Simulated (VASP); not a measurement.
Write the native input for VASP 6.6.1 that does the following.

```yaml
Task: single point
Functional: PBE
Potentials_or_basis: VASP PAW PBE potentials, release 64 (Hg, Te)
Cutoff: 500 eV
k_mesh: 10 × 6 × 10
Occupations: gaussian, width 0.1 eV
Spin: no spin polarisation
Dipole_correction: no
Further_INCAR_settings: ALGO = Normal; EDIFF = 1e-06; NBANDS = 26
```

The structure of HgTe lies in POSCAR:

```
HgTe
1.0
    4.6917011922      0.0000000000      0.0000000000
    0.0000000000      6.6350674566      0.0000000000
    0.0000000000      0.0000000000      4.7115167758
Hg Te
2 2
Direct
    0.0000000000      0.0003727093      0.0000000000
    0.5000000000      0.5003727093      0.5000000000
    0.0000000000      0.2496272907      0.5000000000
    0.5000000000      0.7496272907      0.0000000000
```

One way to write it, as run:

INCAR

```
SYSTEM = HgTe
PREC = Accurate
ENCUT = 500
EDIFF = 1E-6
ISMEAR = 0
SIGMA = 0.1
LREAL = .FALSE.
LASPH = .TRUE.
NELM = 120
ALGO = Normal
ISIF = 2
LWAVE = .FALSE.
LCHARG = .FALSE.
GGA = PE
NBANDS = 26
GGA_COMPAT = .FALSE.
```

KPOINTS

```
Automatic mesh
0
G
  10 6 10
  0 0 0
```

Potentials or basis: VASP PAW PBE potentials, release 64 (Hg, Te).

The run is started by

```console
$ cat potpaw_PBE.64/Hg/POTCAR potpaw_PBE.64/Te/POTCAR > POTCAR
$ mpirun -np 1 vasp_std > vasp.out
```

It gave:

```yaml
Pressure: 0.1 GPa
Band_gap_on_the_k_mesh: zero (filled and empty bands touch)
```

Caveat: semilocal functionals underestimate gaps, and a narrow one can read as zero; spin-orbit coupling is left out, which moves the levels of the heavy elements.

Wall time 7.3 min on 1 thread of Oxide Virtual Turin-like Processor (shared host), peak memory 0.53 GiB.
